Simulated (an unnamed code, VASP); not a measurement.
One calculation of In, two programs

```
In
1.0
    -1.71774    1.71774    2.39209
     1.71774   -1.71774    2.39209
     1.67248    1.67248   -2.39209
In
1
Cartesian
  0.0000 0.0000 0.0000
```

Change from the starting cell: engineering shear strain xy -0.0267, normal strain along z +0.0000.

Alike in both runs: task single point; functional PBE; k mesh 18 × 18 × 18; occupations gaussian, width 0.15 eV; no spin polarisation.

|  | VASP | unnamed code |
| --- | --- | --- |
| version | VASP 6.6.1 | unnamed code |
| potentials or method | VASP PAW PBE potentials, release 64 (In_d) | scalar-relativistic, plane waves, PAW |
| plane-wave cutoff (eV) | 520 | 420 |
| valence electrons in the cell | 13 | 13 |

|  | VASP | unnamed code | unnamed code less VASP |
| --- | --- | --- | --- |
| gap on the k mesh at the Fermi level (eV) | none | none | - |
| pressure (GPa) | 0.0 | 0.0 | +0.03 |
| traceless stress, the component that is largest in VASP (GPa) | 0.23 | 0.23 | -0.002 |

A gap of «none» marks a metal or a gap that the smearing closes.

Run times:

- unnamed code: 15 s of wall time on 1 thread of an Arm Neoverse V1, started by `dft run input.yaml --threads 1 --pin off --max-ram 2048MiB --backend cpu --events-out ev --progress --plain --runs-dir out`.

Each run was timed once on a host shared with other jobs, which can slow it. A time includes anything else that the run computed. The unnamed code was a development build.
